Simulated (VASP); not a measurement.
# HfH3 (P6/mmm) in VASP: a series of runs

Runs on HfH3. Level: PBE. Tasks: single point, relaxation of cell and atoms.

All numbers are computed with VASP 6.6.1; they aren't measurements. Logs are shortened: lines on timing, memory, paths and dates and some standing lists are left out, and cuts for length are marked.

### 1 The cell of the first run

Symmetry: P6/mmm, No. 191, hexagonal system. The conventional cell has a = 5.366 Å, b = 5.366 Å, c = 2.753 Å, α = 90.00°, β = 90.00°, γ = 120.00°. Within 3.1 Å of Hf (site symmetry -6m2) lie 12 H at 2.26 Å and 5 Hf at 2.75 to 3.10 Å. Within 2.4 Å of H (site symmetry m2m) lie 3 H at 1.78 to 1.81 Å and 4 Hf at 2.26 Å.

### 2 Single point, PBE (atoms taken out)

Input file INCAR:

```
PREC = Accurate
ENCUT = 520
EDIFF = 1E-6
ISMEAR = 0
SIGMA = 0.1
LREAL = False
LASPH = True
NELM = 100
ALGO = Normal
ISIF = 2
LWAVE = False
LCHARG = False
GGA = PE
NBANDS = 23
```

Input file KPOINTS:

```
Automatic mesh
0
Gamma
  6 6 6
```

Input file POSCAR:

```
HfH3
1.0
    5.3663371471      0.0000000029      0.0000000000
   -2.6831685760      4.6473842932      0.0000000000
    0.0000000000      0.0000000000      2.7532825768
Hf H
2 6
Direct
    0.6666666667      0.3333333333      0.0000000000
    0.3333333333      0.6666666667      0.0000000000
    0.6686574340      0.6686574340      0.5000000000
    0.3313425660      0.0000000000      0.5000000000
    0.0000000000      0.3313425660      0.5000000000
    0.0000000000      0.6686574340      0.5000000000
    0.6686574340      0.0000000000      0.5000000000
    0.3313425660      0.3313425660      0.5000000000
```

Potentials or basis: VASP PAW PBE potentials, release 64 (Hf_pv, H).

The run is started by

```console
cat potpaw_PBE.64/Hf_pv/POTCAR potpaw_PBE.64/H/POTCAR > POTCAR
mpirun -np 1 vasp_std > vasp.out
```

OUTCAR:

```text
PREC = Accurate
   ENCUT = 520
   EDIFF = 1E-6
   ISMEAR = 0
   LREAL = False
   LASPH = True
   NELM = 100
   ISIF = 2
   GGA = PE

 ion  position               nearest neighbor table
   1  0.667  0.333  0.000-   7 2.26   7 2.26   5 2.26   5 2.26   6 2.26   6 2.26   4 2.26   4 2.26
                             3 2.26   3 2.26   8 2.26   8 2.26   2 3.10   2 3.10   2 3.10
   2  0.333  0.667  0.000-   4 2.26   4 2.26   6 2.26   6 2.26   5 2.26   5 2.26   7 2.26   7 2.26
                             8 2.26   8 2.26   3 2.26   3 2.26   1 3.10   1 3.10   1 3.10
   3  0.669  0.669  0.500-   1 2.26   1 2.26   2 2.26   2 2.26
   4  0.331  0.000  0.500-   2 2.26   2 2.26   1 2.26   1 2.26
   5  0.000  0.331  0.500-   1 2.26   1 2.26   2 2.26   2 2.26
   6  0.000  0.669  0.500-   2 2.26   2 2.26   1 2.26   1 2.26
   7  0.669  0.000  0.500-   1 2.26   1 2.26   2 2.26   2 2.26
   8  0.331  0.331  0.500-   2 2.26   2 2.26   1 2.26   1 2.26

  LATTYP: Found a hexagonal cell.
 ALAT       =     5.3663371471
 C/A-ratio  =     0.5130655233

  Lattice vectors:

 A1 = (   5.3663371471,   0.0000000029,   0.0000000000)
 A2 = (  -2.6831685760,   4.6473842932,   0.0000000000)
 A3 = (   0.0000000000,   0.0000000000,   2.7532825768)

Analysis of symmetry for initial positions (statically):
=====================================================================
 Subroutine PRICEL returns:
 Original cell was already a primitive cell.

 Routine SETGRP: Setting up the symmetry group for a
 hexagonal supercell.

 Subroutine GETGRP returns: Found 24 space group operations
 (whereof 24 operations were pure point group operations)
 out of a pool of 24 trial point group operations.

The static configuration has the point symmetry D_6h.

Analysis of symmetry for dynamics (positions and initial velocities):
=====================================================================
 Subroutine PRICEL returns:
 Original cell was already a primitive cell.

 Routine SETGRP: Setting up the symmetry group for a
 hexagonal supercell.

 Subroutine GETGRP returns: Found 24 space group operations
 (whereof 24 operations were pure point group operations)
 out of a pool of 24 trial point group operations.

The dynamic configuration has the point symmetry D_6h.

 Subroutine INISYM returns: Found 24 space group operations
 (whereof 24 operations are pure point group operations),
 and found     1 'primitive' translations

----------------------------------------------------------------------------------------

                                     Primitive cell

  volume of cell :      68.6653

  direct lattice vectors                    reciprocal lattice vectors
     5.366337147  0.000000003  0.000000000     0.186346846  0.107587402  0.000000000
    -2.683168576  4.647384293  0.000000000    -0.000000000  0.215174803  0.000000000
     0.000000000  0.000000000  2.753282577     0.000000000  0.000000000  0.363202821

  length of vectors
     5.366337147  5.366337147  2.753282577     0.215174803  0.215174803  0.363202821

  position of ions in fractional coordinates (direct lattice)
     0.666666667  0.333333333  0.000000000
     0.333333333  0.666666667  0.000000000
     0.668657434  0.668657434  0.500000000
     0.331342566  1.000000000  0.500000000
     0.000000000  0.331342566  0.500000000
     0.000000000  0.668657434  0.500000000
     0.668657434  1.000000000  0.500000000
     0.331342566  0.331342566  0.500000000

  ion indices of the primitive-cell ions
   primitive index   ion index
                 1           1
                 2           2
                 3           3
                 4           4
                 5           5
                 6           6
                 7           7
                 8           8

----------------------------------------------------------------------------------------

 KPOINTS: Automatic mesh

Automatic generation of k-mesh.
 Grid dimensions read from file:
 generate k-points for:    6    6    6

 Generating k-lattice:

  Cartesian coordinates                     Fractional coordinates (reciprocal lattice)
     0.031057808  0.017931234  0.000000000     0.166666667  0.000000000  0.000000000
    -0.000000000  0.035862467  0.000000000    -0.000000000  0.166666667  0.000000000
     0.000000000  0.000000000  0.060533804     0.000000000  0.000000000  0.166666667

  Length of vectors
     0.035862467  0.035862467  0.060533804

  Shift w.r.t. Gamma in fractional coordinates (k-lattice)
     0.000000000  0.000000000  0.000000000

 Subroutine IBZKPT returns following result:
 ===========================================

 Found     28 irreducible k-points:

 Following reciprocal coordinates:
            Coordinates               Weight
  0.000000  0.000000  0.000000      1.000000
  0.166667 -0.000000  0.000000      6.000000
  0.333333 -0.000000  0.000000      6.000000
  0.500000 -0.000000  0.000000      3.000000
  0.166667  0.166667  0.000000      6.000000
  0.333333  0.166667  0.000000     12.000000
[... 16 lines left out ...]
  0.166667 -0.000000  0.500000      6.000000
  0.333333 -0.000000  0.500000      6.000000
 [... further k-points ...]
   k-points           NKPTS =     28   k-points in BZ     NKDIM =     28   number of bands    NBANDS=     23
   number of dos      NEDOS =    301   number of ions     NIONS =      8
   total plane-waves  NPLWV =  32000
   dimension x,y,z NGX =    40 NGY =   40 NGZ =   20
   dimension x,y,z NGXF=    80 NGYF=   80 NGZF=   40
   ions per type =               2   6
   NGX,Y,Z   is equivalent  to a cutoff of  12.39, 12.39, 12.08 a.u.
   NGXF,Y,Z  is equivalent  to a cutoff of  24.78, 24.78, 24.15 a.u.
 SYSTEM =  unknown system
   PREC   = accura    normal or accurate (medium, high low for compatibility)
   ISTART =      0    job   : 0-new  1-cont  2-samecut
   ICHARG =      2    charge: 1-file 2-atom 10-const
   ISPIN  =      1    spin polarized calculation?
   LNONCOLLINEAR =      F non collinear calculations
   LSORBIT =      F    spin-orbit coupling
   LASPH  =      T    aspherical Exc in radial PAW
   ENCUT  =  520.0 eV  38.22 Ry    6.18 a.u.   9.98  9.98  5.12*2*pi/ulx,y,z
   NELM   =    100;   NELMIN=  2; NELMDL= -5     # of ELM steps
   EDIFF  = 0.1E-05   stopping-criterion for ELM
   LREAL  =      F    real-space projection
[... 7 lines left out ...]
   TEBEG  =    0.0;   TEEND  =   0.0 temperature during run
   PSTRESS=    0.0 pullay stress
   NELECT =      26.0000    total number of electrons
   NUPDOWN=      -1.0000    fix difference up-down
   EMIN   =  10.00;   EMAX   =-10.00  energy-range for DOS
   EFERMI =   0.00;   METHOD = LEGACY
   ISMEAR =     0;   SIGMA  =   0.10  broadening in eV -4-tet -1-fermi 0-gaus
   EFERMI_NEDOS =   21; number of points for ismear=-14 and -15
   IALGO  =     38    algorithm
   IMIX   =      4    mixing-type and parameters
     AMIX     =   0.40;   BMIX     =  1.00
     AMIX_MAG =   1.60;   BMIX_MAG =  1.00
  volume/ion in A,a.u.               =       8.58        57.92
  Fermi-wavevector in a.u.,A,eV,Ry     =   1.184368  2.238132 19.085282  1.402729
  Thomas-Fermi vector in A             =   2.320584
   LORBIT       =      0    0 simple, 1 ext, 2 COOP (PROOUT), +10 PAW based schemes
   GGA     = PE    functional components
   LHFCALC =     F    Hartree Fock is set to
   AEXX    =    0.0000 exact exchange contribution
   IVDW    =     0    specifies the selected vdW correction
   LEPSILON=     F    determine dielectric tensor
   LRPA    =     F    only Hartree local field effects (RPA)
 non-spin polarized calculation
 Gauss-broadening in eV      SIGMA  =   0.10
  energy-cutoff  :      520.00
  volume of cell :       68.67
 maximum number of plane-waves:      1875
 NGX is ok and might be reduce to    40
   NGX = 19   NGY = 19   NGZ = 11

 number of electron      25.9999998 magnetization

 Free energy of the ion-electron system (eV)
  ---------------------------------------------------
  ext. energy  EPLUGINS =         0.00000000
  ---------------------------------------------------
  free energy    TOTEN  =       -38.55507017 eV

  energy without entropy =      -38.54105310  energy(sigma->0) =      -38.54806163

 E-fermi :   3.3291     XC(G=0): -10.3554

 val. band max:        3.3109255702   @ k =   0.3333   0.3333   0.1667
 cond. band min:       3.4330931529   @ k =   0.3333  -0.0000   0.5000
 fundamental gap:      0.1221675828
 Fermi energy:         3.3291476248

 k-point     1 :       0.0000    0.0000    0.0000
  band No.  band energies     occupation
      1     -27.6338      2.00000
      2     -27.6338      2.00000
      3     -27.2455      2.00000
      4     -27.2455      2.00000
      5     -26.4502      2.00000
      6     -26.3839      2.00000
[... 15 lines left out ...]
     22       9.2832      0.00000
     23       9.6932      0.00000

 k-point     2 :       0.1667   -0.0000    0.0000
  band No.  band energies     occupation
      1     -27.6429      2.00000
      2     -27.6159      2.00000
      3     -27.2652      2.00000
      4     -27.2359      2.00000
      5     -26.4463      2.00000
      6     -26.3878      2.00000
[... 15 lines left out ...]
     22       9.3348      0.00000
     23       9.7515      0.00000

 k-point     3 :       0.3333   -0.0000    0.0000
  band No.  band energies     occupation
      1     -27.6599      2.00000
      2     -27.5721      2.00000
      3     -27.3123      2.00000
      4     -27.2180      2.00000
      5     -26.4362      2.00000
      6     -26.3980      2.00000
[... 15 lines left out ...]
     22       9.4797      0.00000
     23      10.3161      0.00000
[... 495 lines left out ...]
 k-point    23 :       0.1667   -0.0000    0.5000
  band No.  band energies     occupation
      1     -27.9572      2.00000
      2     -27.8233      2.00000
      3     -27.4199      2.00000
      4     -27.3962      2.00000
      5     -27.0871      2.00000
      6     -27.0621      2.00000
[... 15 lines left out ...]
     22      10.9111      0.00000
     23      11.1926      0.00000

 k-point    24 :       0.3333   -0.0000    0.5000
  band No.  band energies     occupation
      1     -27.9341      2.00000
      2     -27.8465      2.00000
      3     -27.4330      2.00000
      4     -27.3552      2.00000
      5     -27.1298      2.00000
      6     -27.0482      2.00000
[... 15 lines left out ...]
     22       9.2919      0.00000
     23      11.1188      0.00000

 [... further k-points ...]
[... 5 lines left out ...]
  --------------------------------------------------------------------------------------
  -------------------------------------------------------------------------------------
  Total       -0.2760758     -0.2760758     -0.4653300     -0.0000000      0.0000000      0.0000000
  in kB       -6.4417174     -6.4417174    -10.8576126     -0.0000000      0.0000000      0.0000000
  external PRESSURE =      -7.9136825 kB  Pullay stress =       0.0000000 kB

 VOLUME and BASIS-vectors are now :
 -----------------------------------------------------------------------------
  energy-cutoff  :      520.00
  volume of cell :       68.67
      direct lattice vectors                 reciprocal lattice vectors
     5.366337147  0.000000003  0.000000000     0.186346846  0.107587402  0.000000000
    -2.683168576  4.647384293  0.000000000    -0.000000000  0.215174803  0.000000000
     0.000000000  0.000000000  2.753282577     0.000000000  0.000000000  0.363202821

 POSITION                                       TOTAL-FORCE (eV/Angst)
 -----------------------------------------------------------------------------------
      2.68317      1.54913      0.00000        -0.000000      0.000000     -0.000000
     -0.00000      3.09826      0.00000        -0.000000      0.000000     -0.000000
      1.79412      3.10751      1.37664        -0.005203     -0.009012      0.000000
      1.77810      0.00000      1.37664         0.010407      0.000000      0.000000
     -0.88905      1.53988      1.37664        -0.005203      0.009012     -0.000000
     -1.79412      3.10751      1.37664         0.005203     -0.009012      0.000000
      3.58824      0.00000      1.37664        -0.010407     -0.000000     -0.000000
      0.88905      1.53988      1.37664         0.005203      0.009012     -0.000000
 -----------------------------------------------------------------------------------
    total drift:                                0.000000     -0.000000      0.000000

  FREE ENERGIE OF THE ION-ELECTRON SYSTEM (eV)
  ---------------------------------------------------
  free  energy   TOTEN  =       -38.5550701651 eV

  energy  without entropy=      -38.5410531041  energy(sigma->0) =      -38.54806163
```

It took 23 s on 1 thread of Intel Xeon Platinum 8559C (Emerald Rapids), shared host; peak memory 0.2 GiB.

What came out:

```
Free energy            : -38.5551 eV
Pressure               : -0.8 GPa
Largest force          : 0.010 eV/Å
Band gap on the k mesh : zero (bands 13 and 14 overlap by 2.58 eV)
```

Forces in eV/Å, atoms in the order of the input:
```
Hf   0.000  0.000  0.000
Hf   0.000  0.000  0.000
H   -0.005 -0.009  0.000
H    0.010  0.000  0.000
H   -0.005  0.009  0.000
H    0.005 -0.009  0.000
H   -0.010  0.000  0.000
H    0.005  0.009  0.000
```

Stress tensor (GPa, compression positive):
```
-0.64  0.00  0.00
 0.00 -0.64  0.00
 0.00  0.00 -1.09
```

Caveat: the k points lie up to 0.38 Å⁻¹ apart, too coarse for converged energies and pressures of a metal; the cell differs from its parent crystal (atoms taken out); spin-orbit coupling is left out, which moves the levels of the heavy elements.

### 3 Relaxation of cell and atoms, PBE (atoms taken out)

Input file INCAR:

```
PREC     = Accurate       # precision mode
ENCUT    = 600            # plane-wave cutoff, eV
EDIFF    = 1E-7           # SCF threshold, eV
ISMEAR   = 0              # smearing method
SIGMA    = 0.1            # smearing width, eV
LREAL    = False          # projectors in reciprocal space
LASPH    = True           # aspherical terms in the spheres
NELM     = 100            # most SCF steps
ALGO     = Normal         # electronic algorithm
ISIF     = 3              # what is computed and relaxed
LWAVE    = False          # write WAVECAR
LCHARG   = False          # write CHGCAR
GGA      = PE             # functional
IBRION   = 2              # ionic algorithm
NSW      = 90             # ionic steps
EDIFFG   = -0.04          # ionic threshold
```

KPOINTS is that of step 2.

Input file POSCAR:

```
HfH3
1.0
    5.3671650300      0.0000000000      0.0000000000
   -2.6835825200      4.6481012700      0.0000000000
    0.0000000000      0.0000000000      3.3466329100
Hf H
2 6
Direct
    0.6666666700      0.3333333300      0.0000000000
    0.3333333300      0.6666666700      0.0000000000
    0.6666666700      0.6666666700      0.5000000000
    0.3333333300      0.0000000000      0.5000000000
    0.0000000000      0.3333333300      0.5000000000
    0.0000000000      0.6666666700      0.5000000000
    0.6666666700      0.0000000000      0.5000000000
    0.3333333300      0.3333333300      0.5000000000
```

Potentials or basis: VASP PAW PBE potentials, release 64 (Hf_pv, H).

The run is started by

```console
cat potpaw_PBE.64/Hf_pv/POTCAR potpaw_PBE.64/H/POTCAR > POTCAR
mpirun -np 1 vasp_std > vasp.out
```

It took 4.4 min on 1 thread of Intel Xeon Platinum 8559C (Emerald Rapids), shared host; peak memory 0.27 GiB.

It converged, with:

```yaml
Free_energy: -38.5595 eV
Relaxed_volume: 8.55 Å³/atom
Relaxed_cell: a = 5.359 Å, b = 5.359 Å, c = 2.750 Å, α = 90.00°, β = 90.00°, γ = 120.00°
Space_group_after_relaxing_to_0.1_Å: P6/mmm (No. 191)
Energy_gained_by_relaxing: 264.0 meV/atom
Ionic_steps: 9
Pressure_after_relaxing: -0.2 GPa
Largest_force_after_relaxing: 0.009 eV/Å
Band_gap_on_the_k_mesh: zero (bands 13 and 14 overlap by 2.59 eV)
```

Forces on the atoms (eV/Å):
```
Hf   0.000  0.000  0.000
Hf   0.000  0.000  0.000
H    0.005  0.008  0.000
H   -0.009  0.000  0.000
H    0.005 -0.008  0.000
H   -0.005  0.008  0.000
H    0.009  0.000  0.000
H   -0.005 -0.008  0.000
```

Stress tensor (GPa, compression positive):
```
-0.07  0.00  0.00
 0.00 -0.07  0.00
 0.00  0.00 -0.38
```

The path:
| step | energy change (eV) | largest force (eV/Å) | pressure (GPa) | volume (Å³) |
| --- | --- | --- | --- | --- |
| 1 | 0.0000 | 0.1350 | -16.14 | 83.49 |
| 2 | -1.7374 | 0.0256 | -6.03 | 71.19 |
| 3 | -1.9953 | 0.1507 | 0.99 | 66.86 |
| 4 | -2.0132 | 0.2029 | 4.09 | 65.37 |
| 5 | -2.0130 | 0.1907 | 3.34 | 65.71 |
| 6 | -2.0957 | 0.0927 | 1.60 | 67.08 |
| 7 | -2.1104 | 0.0242 | 0.69 | 67.97 |
| 8 | -2.1104 | 0.0279 | 0.73 | 67.92 |
| 9 | -2.1117 | 0.0094 | -0.17 | 68.38 |

Final structure:
```yaml
crystal:
  lattice:
    - [5.35853, 0.00000, 0.00000]
    - [-2.67926, 4.64062, 0.00000]
    - [0.00000, 0.00000, 2.75003]
  atoms:
    - { symbol: Hf, position: [0.66667, 0.33333, 0.00000] }
    - { symbol: Hf, position: [0.33333, 0.66667, 0.00000] }
    - { symbol: H, position: [0.66820, 0.66820, 0.50000] }
    - { symbol: H, position: [0.33180, 0.00000, 0.50000] }
    - { symbol: H, position: [0.00000, 0.33180, 0.50000] }
    - { symbol: H, position: [0.00000, 0.66820, 0.50000] }
    - { symbol: H, position: [0.66820, 0.00000, 0.50000] }
    - { symbol: H, position: [0.33180, 0.33180, 0.50000] }
```

Levels at points of the mesh, in eV from the Fermi level:
```
           k point  band 11  band 12  band 13  band 14  band 15  band 16
(0.00, 0.00, 0.00)    -4.89    -2.41    -1.66     2.40     2.40     2.98
(0.50, 0.00, 0.00)    -3.54    -1.37    -1.29    -1.23     3.16     3.97
(0.00, 0.00, 0.50)    -4.03    -2.55     1.35     1.35     1.47     1.47
(0.50, 0.00, 0.50)    -1.13    -1.12    -0.28     0.55     0.66     1.16
```

Caveat: the cell differs from its parent crystal (atoms taken out); the volume moved by over 15 % at a fixed basis, so the end points are rough; spin-orbit coupling is left out, which moves the levels of the heavy elements.

The gap in the log of VASP goes by the Fermi energy; the results here count the filled bands.